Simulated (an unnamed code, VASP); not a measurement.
# One calculation of YN, two programs

```xyz
4
Lattice="4.0399 0.0000 0.0000 -2.0199 3.4986 0.0000 0.0000 0.0000 4.9298" Properties=species:S:1:pos:R:3 pbc="T T T"
Y     0.0000    2.3324    3.6974
Y     2.0199    1.1662    1.2325
N     0.0000    2.3324    1.2325
N     2.0199    1.1662    3.6974
```

Alike in both runs: task single point; functional PBE; dispersion D4; k mesh 3 × 3 × 2; no spin polarisation.

|  | VASP | unnamed code |
| --- | --- | --- |
| version | VASP 6.6.1 | unnamed code |
| potentials or method | VASP PAW PBE potentials, release 64 (Y_sv, N) | plane waves, PAW |
| plane-wave cutoff (eV) | 600 | 420 |
| occupations | gaussian, width 0.01 eV | fixed |
| valence electrons in the cell | 32 | 32 |

|  | VASP | unnamed code | unnamed code less VASP |
| --- | --- | --- | --- |
| gap on the k mesh at the Fermi level (eV) | 0.72 | 0.72 | +0.005 |

The unnamed code's warnings: structure snapped to symmetry.

The k mesh is coarse, so the values compare programs but aren't converged.
